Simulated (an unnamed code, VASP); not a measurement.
**One calculation of GaMo, two programs**

INCAR

```
PREC     = Accurate       # precision mode
ENCUT    = 600            # plane-wave cutoff, eV
EDIFF    = 1E-6           # SCF threshold, eV
ISMEAR   = 0              # smearing method
SIGMA    = 0.2            # smearing width, eV
LREAL    = F              # projectors in reciprocal space
LASPH    = T              # aspherical terms in the spheres
NELM     = 60             # most SCF steps
ALGO     = Fast           # electronic algorithm
ISIF     = 3              # what is computed and relaxed
LWAVE    = F              # write WAVECAR
LCHARG   = F              # write CHGCAR
GGA      = PE             # functional
IBRION   = 2              # ionic algorithm
NSW      = 36             # ionic steps
EDIFFG   = -0.08          # ionic threshold
```

KPOINTS

```
regular mesh
0
Gamma
  6 6 4
```

Contents of POSCAR:

```
GaMo
1.0
    4.0372248100      0.0000000000      0.0000000000
   -2.0186124000      3.4963392400      0.0000000000
    0.0000000000      0.0000000000      4.9005531700
Ga Mo
2 2
Direct
    0.0000000000      0.0000000000      0.0000000000
    0.0000000000      0.0000000000      0.5000000000
    0.3333333300      0.6666666700      0.2500000000
    0.6666666700      0.3333333300      0.7500000000
```

Input for the unnamed code:

```yaml
crystal:
  lattice:
    - [4.03722481, 0.0, 0.0]
    - [-2.0186124, 3.49633924, 0.0]
    - [0.0, 0.0, 4.90055317]
  atoms:
    - { symbol: Ga, position: [0.0, 0.0, 0.0] }
    - { symbol: Ga, position: [0.0, 0.0, 0.5] }
    - { symbol: Mo, position: [0.33333333, 0.66666667, 0.25] }
    - { symbol: Mo, position: [0.66666667, 0.33333333, 0.75] }
basis:
  ecutwfc: 420
kpoints:
  mp_grid: { grid: [6, 6, 4] }
hamiltonian:
  xc: pbe
scf:
  occupations: { method: gaussian, width: 0.2 }
  lower_state_search: "off"
output:
  forces: true
  stress: true
  eigenvalues: true
relax:
  adjacent_minimum: "off"
  f_tol: 0.08
  max_steps: 16
  cell: { stress_tol: 0.8 }
```

Change from the starting cell: species swapped into the CuSn type (P6_3/mmc, No. 194).

Alike in both runs: task relaxation of cell and atoms; functional PBE; k mesh 6 × 6 × 4; occupations gaussian, width 0.2 eV; no spin polarisation.

|  | VASP | unnamed code |
| --- | --- | --- |
| version | VASP 6.6.1 | unnamed code |
| potentials or method | VASP PAW PBE potentials, release 64 (Ga_d, Mo_sv) | scalar-relativistic, plane waves, PAW |
| plane-wave cutoff (eV) | 600 | 420 |
| valence electrons in the cell | 54 | 54 |

VASP gave:

```
gap on the k mesh at the Fermi level, each at its own relaxed structure (eV)  : none
relaxed volume (Å³/atom)                                                      : 17.11
relaxed length of the cell vector where the two differ most in proportion (Å) : 3.891
```

Question: Which values does the unnamed code return?

Answer: gap on the k mesh at the Fermi level, each at its own relaxed structure (eV): none; relaxed volume (Å³/atom): 17.05; relaxed length of the cell vector where the two differ most in proportion (Å): 3.882.

A gap of «none» marks a metal or a gap that the smearing closes.

Run times:

|  | unnamed code | VASP |
| --- | --- | --- |
| wall time | 27 s | not given |
| run on | 1 thread | 1 core |
| processor | Intel Xeon at 2.5 GHz (Skylake/Cascade Lake) | Intel Xeon Platinum 8259CL (Skylake/Cascade Lake) |
| launch command | `dft run input.yaml --threads 1 --pin off --max-ram 2560MiB --backend cpu --events-out ev --progress --plain --runs-dir out` | `mpirun -np 1 vasp_std > vasp.out` |

Each run was timed once on a shared host, so it is rough. The unnamed code's time covers its whole relaxation, of 5 steps. The unnamed code was a development build. These times show the scale of the cost.
